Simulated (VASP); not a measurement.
# Na (P6_3/mmc) in VASP: relaxation of shape and atoms at fixed volume with r2SCAN

Aim: the relaxation of shape and atoms at fixed volume of Na with r2SCAN.

Program: VASP 6.6.1. These are calculated values, not measurements. Logs are shortened: lines on timing, memory, paths and dates and some standing lists are left out, and cuts for length are marked.

**1. The cell of the first run**

The structure is hexagonal, space group P6_3/mmc (No. 194). Conventional cell: a = 3.804 Å, b = 3.804 Å, c = 6.215 Å, α = 90.00°, β = 90.00°, γ = 120.00°. Na (site symmetry -6m2) has 12 Na at 3.80 to 3.81 Å within 5.0 Å.

This isn't the form of Na at room conditions, which is bcc.

**2. Relaxation of shape and atoms at fixed volume, r2SCAN (38.95 Å³/atom)**

POSCAR

```
Na
1.0
    3.8042994555      0.0000000000      0.0000000000
   -1.9021497277      3.2946199721      0.0000000000
    0.0000000000      0.0000000000      6.2149346559
Na
2
Direct
    0.3333333333      0.6666666667      0.2500000000
    0.6666666667      0.3333333333      0.7500000000
```

INCAR.step1

```
ALGO = Normal
EDIFF = 1E-4
ENCUT = 600
GGA = PE
ISMEAR = 0
LASPH = T
LCHARG = F
LREAL = F
LWAVE = T
NELM = 60
PREC = Accurate
SIGMA = 0.1
```

INCAR.step2

```
ALGO = Normal
EDIFF = 1E-7
EDIFFG = -0.01
ENCUT = 600
IBRION = 2
ISIF = 4
ISMEAR = 0
ISTART = 1
LASPH = T
LCHARG = F
LMIXTAU = T
LREAL = F
LWAVE = F
METAGGA = R2SCAN
NELM = 60
NSW = 50
PREC = Accurate
SIGMA = 0.1
```

KPOINTS

```
k-points
0
Gamma
  15 15 8
```

Potentials or basis: VASP PAW PBE potentials, release 64 (Na_pv).

Started as:

```console
$ cat potpaw_PBE.64/Na_pv/POTCAR > POTCAR
$ cp INCAR.step1 INCAR
$ mpirun -np 1 vasp_std > vasp.out
$ cp INCAR.step2 INCAR
$ mpirun -np 1 vasp_std > vasp.out
```

OUTCAR:

```text
EDIFF = 1E-7
   EDIFFG = -0.01
   ENCUT = 600
   IBRION = 2
   ISIF = 4
   ISMEAR = 0
   ISTART = 1
   LASPH = T
   LREAL = F
   METAGGA = R2SCAN
   NELM = 60
   NSW = 50
   PREC = Accurate

 ion  position               nearest neighbor table
   1  0.333  0.667  0.250-
   2  0.667  0.333  0.750-

  LATTYP: Found a hexagonal cell.
 ALAT       =     3.8042994555
 C/A-ratio  =     1.6336607380

  Lattice vectors:

 A1 = (   3.8042994555,   0.0000000000,   0.0000000000)
 A2 = (  -1.9021497277,   3.2946199721,   0.0000000000)
 A3 = (   0.0000000000,   0.0000000000,   6.2149346559)

Analysis of symmetry for initial positions (statically):
=====================================================================
 Subroutine PRICEL returns:
 Original cell was already a primitive cell.

 Routine SETGRP: Setting up the symmetry group for a
 hexagonal supercell.

 Subroutine GETGRP returns: Found 24 space group operations
 (whereof 12 operations were pure point group operations)
 out of a pool of 24 trial point group operations.

The static configuration has the point symmetry D_3d.
 The point group associated with its full space group is D_6h.

Analysis of symmetry for dynamics (positions and initial velocities):
=====================================================================
 Subroutine PRICEL returns:
 Original cell was already a primitive cell.

 Routine SETGRP: Setting up the symmetry group for a
 hexagonal supercell.

 Subroutine GETGRP returns: Found 24 space group operations
 (whereof 12 operations were pure point group operations)
 out of a pool of 24 trial point group operations.

The dynamic configuration has the point symmetry D_3d.
 The point group associated with its full space group is D_6h.

 Subroutine INISYM returns: Found 24 space group operations
 (whereof 12 operations are pure point group operations),
 and found     1 'primitive' translations

----------------------------------------------------------------------------------------

                                     Primitive cell

  volume of cell :      77.8963

  direct lattice vectors                    reciprocal lattice vectors
     3.804299455  0.000000000  0.000000000     0.262860485  0.151762572  0.000000000
    -1.902149728  3.294619972  0.000000000     0.000000000  0.303525144  0.000000000
     0.000000000  0.000000000  6.214934656     0.000000000  0.000000000  0.160902738

  length of vectors
     3.804299455  3.804299456  6.214934656     0.303525144  0.303525144  0.160902738

  position of ions in fractional coordinates (direct lattice)
     0.333333333  0.666666667  0.250000000
     0.666666667  0.333333333  0.750000000

  ion indices of the primitive-cell ions
   primitive index   ion index
                 1           1
                 2           2

----------------------------------------------------------------------------------------

 KPOINTS: k-points

Automatic generation of k-mesh.
 Grid dimensions read from file:
 generate k-points for:   15   15    8

 Generating k-lattice:

  Cartesian coordinates                     Fractional coordinates (reciprocal lattice)
     0.017524032  0.010117505  0.000000000     0.066666667 -0.000000000  0.000000000
     0.000000000  0.020235010  0.000000000     0.000000000  0.066666667  0.000000000
     0.000000000  0.000000000  0.020112842     0.000000000  0.000000000  0.125000000

  Length of vectors
     0.020235010  0.020235010  0.020112842

  Shift w.r.t. Gamma in fractional coordinates (k-lattice)
     0.000000000  0.000000000  0.000000000

 Subroutine IBZKPT returns following result:
 ===========================================

 Found    135 irreducible k-points:

 Following reciprocal coordinates:
            Coordinates               Weight
  0.000000  0.000000  0.000000      1.000000
  0.066667  0.000000  0.000000      6.000000
  0.133333  0.000000  0.000000      6.000000
  0.200000  0.000000  0.000000      6.000000
  0.266667  0.000000  0.000000      6.000000
  0.333333  0.000000  0.000000      6.000000
[... 16 lines left out ...]
  0.333333  0.200000  0.000000     12.000000
  0.400000  0.200000  0.000000      6.000000
 [... further k-points ...]
   k-points           NKPTS =    135   k-points in BZ     NKDIM =    135   number of bands    NBANDS=     11
   number of dos      NEDOS =    301   number of ions     NIONS =      2
   total plane-waves  NPLWV =  45000
   dimension x,y,z NGX =    30 NGY =   30 NGZ =   50
   dimension x,y,z NGXF=    60 NGYF=   60 NGZF=  100
   ions per type =               2
   NGX,Y,Z   is equivalent  to a cutoff of  13.11, 13.11, 13.37 a.u.
   NGXF,Y,Z  is equivalent  to a cutoff of  26.22, 26.22, 26.75 a.u.
 SYSTEM =  unknown system
   PREC   = accura    normal or accurate (medium, high low for compatibility)
   ISTART =      1    job   : 0-new  1-cont  2-samecut
   ICHARG =      0    charge: 1-file 2-atom 10-const
   ISPIN  =      1    spin polarized calculation?
   LNONCOLLINEAR =      F non collinear calculations
   LSORBIT =      F    spin-orbit coupling
   LASPH  =      T    aspherical Exc in radial PAW
   ENCUT  =  600.0 eV  44.10 Ry    6.64 a.u.   7.60  7.60 12.41*2*pi/ulx,y,z
   NELM   =     60;   NELMIN=  2; NELMDL=  0     # of ELM steps
   EDIFF  = 0.1E-06   stopping-criterion for ELM
   LREAL  =      F    real-space projection
   EDIFFG = -.1E-01   stopping-criterion for IOM
   NSW    =     50    number of steps for IOM
   IBRION =      2    ionic relax: 0-MD 1-quasi-New 2-CG
   NFREE  =      1    steps in history (QN), initial steepest desc. (CG)
   ISIF   =      4    stress and relaxation
   ISYM   =      2    0-nonsym 1-usesym 2-fastsym
   POTIM  = 0.5000    time-step for ionic-motion
   TEBEG  =    0.0;   TEEND  =   0.0 temperature during run
   PSTRESS=    0.0 pullay stress
   NELECT =      14.0000    total number of electrons
   NUPDOWN=      -1.0000    fix difference up-down
   EMIN   =  10.00;   EMAX   =-10.00  energy-range for DOS
   EFERMI =   0.00;   METHOD = LEGACY
   ISMEAR =     0;   SIGMA  =   0.10  broadening in eV -4-tet -1-fermi 0-gaus
   EFERMI_NEDOS =   21; number of points for ismear=-14 and -15
   IALGO  =     38    algorithm
   IMIX   =      4    mixing-type and parameters
     AMIX     =   0.40;   BMIX     =  1.00
     AMIX_MAG =   1.60;   BMIX_MAG =  1.00
  volume/ion in A,a.u.               =      38.95       262.83
  Fermi-wavevector in a.u.,A,eV,Ry     =   0.923872  1.745866 11.613119  0.853540
  Thomas-Fermi vector in A             =   2.049556
   LORBIT       =      0    0 simple, 1 ext, 2 COOP (PROOUT), +10 PAW based schemes
   METAGGA = R2SCAN    functional components
   LHFCALC =     F    Hartree Fock is set to
   AEXX    =    0.0000 exact exchange contribution
   IVDW    =     0    specifies the selected vdW correction
   LEPSILON=     F    determine dielectric tensor
   LRPA    =     F    only Hartree local field effects (RPA)
 conjugate gradient relaxation of ions
 non-spin polarized calculation
 Gauss-broadening in eV      SIGMA  =   0.10
  energy-cutoff  :      600.00
  volume of cell :       77.90
 maximum number of plane-waves:      2625
   NGX = 15   NGY = 15   NGZ = 25

 number of electron      13.9999981 magnetization

 Free energy of the ion-electron system (eV)
  ---------------------------------------------------
  ext. energy  EPLUGINS =         0.00000000
  ---------------------------------------------------
  free energy    TOTEN  =        -7.10699787 eV

  energy without entropy =       -7.10118272  energy(sigma->0) =       -7.10409030

 E-fermi :   0.2301     XC(G=0):  -6.7797

 val. band max:        0.2239384970   @ k =   0.2667   0.0000   0.2500
 cond. band min:       0.2335265292   @ k =   0.2000   0.2000   0.3750
 fundamental gap:      0.0095880322
 Fermi energy:         0.2301179539

 k-point     1 :       0.0000    0.0000    0.0000
  band No.  band energies     occupation
      1     -25.8705      2.00000
      2     -25.8456      2.00000
      3     -25.8454      2.00000
      4     -25.8415      2.00000
      5     -25.8412      2.00000
      6     -25.8407      2.00000
      7      -3.1749      2.00000
      8       0.7035      0.00000
      9       1.3310      0.00000
     10      10.5857      0.00000
     11      10.5857      0.00000

 k-point     2 :       0.0667    0.0000    0.0000
  band No.  band energies     occupation
      1     -25.8701      2.00000
      2     -25.8464      2.00000
      3     -25.8458      2.00000
      4     -25.8423      2.00000
      5     -25.8415      2.00000
      6     -25.8409      2.00000
      7      -3.1069      2.00000
      8       0.7651      0.00000
      9       1.3957      0.00000
     10       9.2829      0.00000
     11      10.0330      0.00000

 k-point     3 :       0.1333    0.0000    0.0000
  band No.  band energies     occupation
      1     -25.8688      2.00000
      2     -25.8492      2.00000
      3     -25.8467      2.00000
      4     -25.8451      2.00000
      5     -25.8420      2.00000
      6     -25.8414      2.00000
      7      -2.9032      2.00000
      8       0.9502      0.00000
      9       1.5875      0.00000
     10       7.7111      0.00000
     11       9.3930      0.00000

 k-point     4 :       0.2000    0.0000    0.0000
  band No.  band energies     occupation
      1     -25.8669      2.00000
      2     -25.8532      2.00000
      3     -25.8492      2.00000
      4     -25.8480      2.00000
      5     -25.8428      2.00000
      6     -25.8422      2.00000
      7      -2.5655      2.00000
      8       1.2591      0.00000
      9       1.8983      0.00000
     10       6.2122      0.00000
     11       8.8257      0.00000
[... 239 lines left out ...]
 k-point    22 :       0.2667    0.2000    0.0000
  band No.  band energies     occupation
      1     -25.8630      2.00000
      2     -25.8609      2.00000
      3     -25.8585      2.00000
      4     -25.8536      2.00000
      5     -25.8491      2.00000
      6     -25.8468      2.00000
      7      -0.7124      2.00000
      8       2.8498      0.00000
      9       2.9963      0.00000
     10       3.5644      0.00000
     11       4.7504      0.00000

 k-point    23 :       0.3333    0.2000    0.0000
  band No.  band energies     occupation
      1     -25.8651      2.00000
      2     -25.8613      2.00000
      3     -25.8563      2.00000
      4     -25.8556      2.00000
      5     -25.8503      2.00000
      6     -25.8484      2.00000
      7       0.0594      1.98423
      8       1.9394      0.00000
      9       3.5854      0.00000
     10       3.7440      0.00000
     11       4.9367      0.00000

 k-point    24 :       0.4000    0.2000    0.0000
  band No.  band energies     occupation
      1     -25.8658      2.00000
      2     -25.8613      2.00000
      3     -25.8565      2.00000
      4     -25.8552      2.00000
      5     -25.8506      2.00000
      6     -25.8492      2.00000
      7       0.8333      0.00000
      8       1.0756      0.00000
      9       3.6019      0.00000
     10       4.5980      0.00000
     11       4.6384      0.00000

 [... further k-points ...]
[... 5 lines left out ...]
  --------------------------------------------------------------------------------------
  -------------------------------------------------------------------------------------
  Total       -0.1641154     -0.1641154     -0.1393387     -0.0000000      0.0000000      0.0000000
  in kB       -3.3755414     -3.3755414     -2.8659311     -0.0000000      0.0000000      0.0000000
  external PRESSURE =      -3.2056713 kB  Pullay stress =       0.0000000 kB

 VOLUME and BASIS-vectors are now :
 -----------------------------------------------------------------------------
  energy-cutoff  :      600.00
  volume of cell :       77.90
      direct lattice vectors                 reciprocal lattice vectors
     3.804299455  0.000000000  0.000000000     0.262860485  0.151762572  0.000000000
    -1.902149728  3.294619972  0.000000000     0.000000000  0.303525144  0.000000000
     0.000000000  0.000000000  6.214934656     0.000000000  0.000000000  0.160902738

 POSITION                                       TOTAL-FORCE (eV/Angst)
 -----------------------------------------------------------------------------------
     -0.00000      2.19641      1.55373        -0.000000     -0.000000      0.000000
      1.90215      1.09821      4.66120         0.000000      0.000000     -0.000000
 -----------------------------------------------------------------------------------
    total drift:                               -0.000000      0.000000      0.000000

  FREE ENERGIE OF THE ION-ELECTRON SYSTEM (eV)
  ---------------------------------------------------
  free  energy   TOTEN  =        -7.1069978725 eV

  energy  without entropy=       -7.1011827244  energy(sigma->0) =       -7.10409030

 reached required accuracy - stopping structural energy minimisation
```

Wall time 17 min (1 thread of Oxide Virtual Turin-like, shared host); peak memory 0.25 GiB.

Results:

```yaml
Free_energy: -7.1070 eV
Pressure_after_relaxing: -0.3 GPa
Band_gap_on_the_k_mesh: zero (bands 7 and 8 overlap by 4.43 eV)
```

Final structure:
```yaml
crystal:
  lattice:
    - [3.80430, 0.00000, 0.00000]
    - [-1.90215, 3.29462, 0.00000]
    - [0.00000, 0.00000, 6.21493]
  atoms:
    - { symbol: Na, position: [0.33333, 0.66667, 0.25000] }
    - { symbol: Na, position: [0.66667, 0.33333, 0.75000] }
```

Caveat: the PAW data sets were made with another functional, which shifts forces and pressure a little.
